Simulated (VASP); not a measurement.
A run of VASP 6.6.1 is set up as follows.

INCAR

```
SYSTEM = CaO
  PREC = Accurate
  ENCUT = 600
  EDIFF = 1E-8
  ISMEAR = 0
  SIGMA = 0.01
  LREAL = .FALSE.
  LASPH = .TRUE.
  NELM = 60
  ALGO = Normal
  ISIF = 3
  LWAVE = .FALSE.
  LCHARG = .TRUE.
  GGA = PS
  NBANDS = 15
  IBRION = 6
  NFREE = 2
  POTIM = 0.015
  NSW = 1
```

KPOINTS

```
regular mesh
0
G
  10 10 10
  0 0 0
```

POSCAR

```
CaO
1.0
    0.0000000000      2.3411606782      2.3411606782
    2.3411606782      0.0000000000      2.3411606782
    2.3411606782      2.3411606782      0.0000000000
Ca O
1 1
Direct
    0.0000000000      0.0000000000      0.0000000000
    0.5000000000      0.5000000000      0.5000000000
```

Potentials or basis: VASP PAW PBE potentials, release 64 (Ca_sv, O).

Command:

```console
$ cat potpaw_PBE.64/Ca_sv/POTCAR potpaw_PBE.64/O/POTCAR > POTCAR
$ mpirun -np 1 vasp_std > vasp.out
```

**Question.** Estimate the elastic constants C11, C12, C44.

**Answer.** 305, 70, 77 GPa.

**Question.** What does it give for the Voigt bulk modulus?

**Answer.** 149 GPa.

**Question.** What does it give for the highest phonon frequency at Γ, LO-TO splitting left out?

**Answer.** 319 cm⁻¹.

Phonon frequencies in cm⁻¹ (negative: imaginary):
```tsv
q point	frequencies
(0.000, 0.000, 0.000)	0 0 0 319 319 319
```

Note on the elastic constants: the cell is under a pressure of 7.7 GPa, the mean of the first three numbers on OUTCAR's first "in kB" line. By the convention of its IBRION = 6 tables, VASP leaves the pressure out of the nine constants of the upper-left block (C11, C12, …, C33). The slopes of stress against strain, which give the moduli and decide stability, include it. So 7.7 GPa was added to those nine, and the others, such as C44, are unchanged. That makes C11 305 GPa in place of 297, and the Voigt bulk modulus 149 GPa in place of 141.

Caveat: the cell is under stress, which shifts elastic constants; the PAW data sets were made with another functional, which shifts forces and pressure a little.

Timing: the PBEsol elastic-constant run behind this (2 atoms in its input) took 21 min on one MPI rank of AMD EPYC 7R43 (Zen 3). The host was shared with other jobs, which can slow a run.
